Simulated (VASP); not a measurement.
Runs of VASP 6.6.1 on BeSe. The structure is that of space group F-43m (No. 216), or close to it. The cells are those of the table. 

```tsv
task	level	cell	cutoff (eV)	gap on the mesh (eV)	pressure (GPa)	relaxed volume (Å³/atom)
relaxation of cell and atoms	PBE+D4	relaxed from a = 3.585 Å, angles 60.0°, 2 atoms	600	2.60	0.0	16.86
single point	PBE+D4	a = 3.623 Å, angles 60.0°, 2 atoms	600	2.59	(c)	-
single point	r2SCAN+rVV10	a = 3.641 Å, angles 60.0°, 2 atoms	660	3.05	(b)	-
relaxation of cell and atoms	r2SCAN+rVV10	relaxed from a = 3.585 Å, angles 60.0°, 2 atoms	660	3.06	0.0	17.14
single point	RPBE	a = 3.694 Å, angles 60.0°, 2 atoms	600	2.83	(a)	-
relaxation of cell and atoms	RPBE	relaxed from a = 3.585 Å, angles 60.0°, 2 atoms	600	2.84	0.0	17.85
```

Alike in all rows: potentials or basis VASP PAW PBE potentials, release 64 (Be, Se); no spin polarisation; k mesh 6 × 6 × 6; smearing gaussian 0.05 eV.

Problem. Fill in the values left out.

Solution. (a) 0.1; (b) 0.4; (c) 0.2.

Caveats: the PAW data sets were made with another functional, which shifts forces and pressure a little (at least some runs).

A k mesh can miss the band edges, and the runs leave out spin-orbit coupling on Se.

Timing: 6 timed runs behind this (inputs of 2 atoms) took 16 s to 7.3 min of wall time each (median 39 s), on one MPI rank of Intel Xeon 8259CL. For example: RPBE single point, 16 s; PBE+D4 single point, 17 s; PBE+D4 cell relaxation, 38 s; RPBE cell relaxation, 41 s. Each time covers all that its run computed. The hosts were shared with other jobs, which can slow a run.
